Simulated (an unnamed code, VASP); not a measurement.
# CdS: VASP beside the unnamed code

File INCAR:

```
SYSTEM = CdS
  PREC = Accurate
  ENCUT = 450
  EDIFF = 1E-7
  ISMEAR = 0
  SIGMA = 0.02
  LREAL = .FALSE.
  LASPH = .TRUE.
  NELM = 120
  ALGO = Normal
  ISIF = 2
  LWAVE = .FALSE.
  LCHARG = .FALSE.
  GGA = PE
  IBRION = 2
  NSW = 60
  EDIFFG = -0.002
  GGA_COMPAT = .FALSE.
  NELMIN = 4
```

The input KPOINTS:

```
Automatic mesh
0
G
  8 8 8
  0 0 0
```

Contents of POSCAR:

```
CdS
1.0
    0.0000000000      2.9930180601      2.9216550243
    2.9930180601      0.0000000000      2.9216550243
    2.9930180601      2.9930180601      0.0000000000
Cd S
1 1
Direct
    0.0000000000      0.0000000000      0.0000000000
    0.2500000000      0.2500000000      0.2500000000
```

Input for the unnamed code:

```yaml
crystal:
  lattice:
    - [0.0, 2.9930180601, 2.9216550243]
    - [2.9930180601, 0.0, 2.9216550243]
    - [2.9930180601, 2.9930180601, 0.0]
  atoms:
    - { symbol: Cd, position: [0.0, 0.0, 0.0] }
    - { symbol: S, position: [0.25, 0.25, 0.25] }
basis:
  ecutwfc: 420
kpoints:
  mp_grid: { grid: [8, 8, 8] }
hamiltonian:
  xc: pbe
  pseudopotentials: { kind: paw, paw: { folder: soft_1 } }
scf:
  occupations: { method: gaussian, width: 0.02 }
output:
  forces: true
  stress: true
  eigenvalues: true
relax:
  adjacent_minimum: "off"
  f_tol: 0.002
  max_steps: 40
```

Change from the starting cell: strained cell.

Alike in both runs: task relaxation of the atoms; functional PBE; k mesh 8 × 8 × 8; occupations gaussian, width 0.02 eV; no spin polarisation.

|  | VASP | unnamed code |
| --- | --- | --- |
| version | VASP 6.6.1 | unnamed code |
| potentials or method | VASP PAW PBE potentials, release 64 (Cd, S) | scalar-relativistic, plane waves, PAW |
| plane-wave cutoff (eV) | 450 | 420 |
| valence electrons in the cell | 18 | 26 |

|  | VASP | unnamed code | unnamed code less VASP |
| --- | --- | --- | --- |
| gap on the k mesh at the Fermi level, each at its own relaxed structure (eV) | 0.98 | 0.98 | -0.003 |

VASP's potentials hold 18 valence electrons a cell and the unnamed code's 26, so a difference there can come from the potentials and not from the codes. The unnamed code's warnings: stress scf threshold loose.

Noted on VASP's run: the relaxation stopped at its first step, so nothing moved.

Time and hardware:

- unnamed code: 1.4 s of wall time on 4 threads of an Arm Neoverse V2, started by `dft run input.yaml --threads 4 --pin off --max-ram 10240MiB --backend cpu --events-out ev --progress --plain --runs-dir out`.

Each run was timed once on a host shared with other jobs, which can slow it. The unnamed code's time covers its whole relaxation. The unnamed code was a development build. These times show the scale of the cost.
